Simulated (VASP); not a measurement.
A run of VASP 6.6.1 is set up as follows.

File INCAR:

```
SYSTEM = Mg
PREC = Accurate
ENCUT = 600
EDIFF = 1E-7
ISMEAR = -1
SIGMA = 0.08
LREAL = .FALSE.
LASPH = .TRUE.
NELM = 120
ALGO = Normal
ISIF = 3
LWAVE = .FALSE.
LCHARG = .FALSE.
GGA = CA
IBRION = 2
NSW = 32
EDIFFG = -0.005
PSTRESS = 1800.0
GGA_COMPAT = .FALSE.
NELMIN = 4
```

KPOINTS

```
regular mesh
0
G
  10 10 14
  0 0 0
```

The input POSCAR:

```
Mg
1.0
    3.7612924306      0.0000000000      0.0000000000
   -1.8806462153      3.2573747960      0.0000000000
    0.0000000000      0.0000000000      2.2346962551
Mg
3
Direct
    0.0000000000      0.0000000000      0.0000000000
    0.3333333333      0.6666666667      0.5000000000
    0.6666666667      0.3333333333      0.5000000000
```

Potentials or basis: VASP PAW LDA potentials, release 64 (Mg).

Command:

```bash
$ cat potpaw_LDA.64/Mg/POTCAR > POTCAR
$ mpirun -np 1 vasp_std > vasp.out
```

**Question.** What does it give for the relaxed volume?

**Answer.** 9.19 Å³/atom.

**Question.** What does it give for the band gap on the k mesh?

**Answer.** Zero (bands 3 and 4 overlap by 5.08 eV).

Step by step:
```
step  energy change (eV)  largest force (eV/Å)  pressure (GPa)  volume (Å³)
   1              0.0000                0.0000          184.23        27.38
   2             -1.0526                0.0000          165.39        28.35
   3             -0.2379                0.0000          179.94        27.59
   4             -0.2332                0.0000          180.02        27.58
   5             -0.2327                0.0000          180.03        27.58
```

Caveat: the cell is relaxed towards a set pressure, so the run minimises the enthalpy, not the energy.

Run time: the LDA cell relaxation behind this (3 atoms in its input) took 99 s on one MPI rank of Intel Xeon 8481C. The host was shared with other jobs.
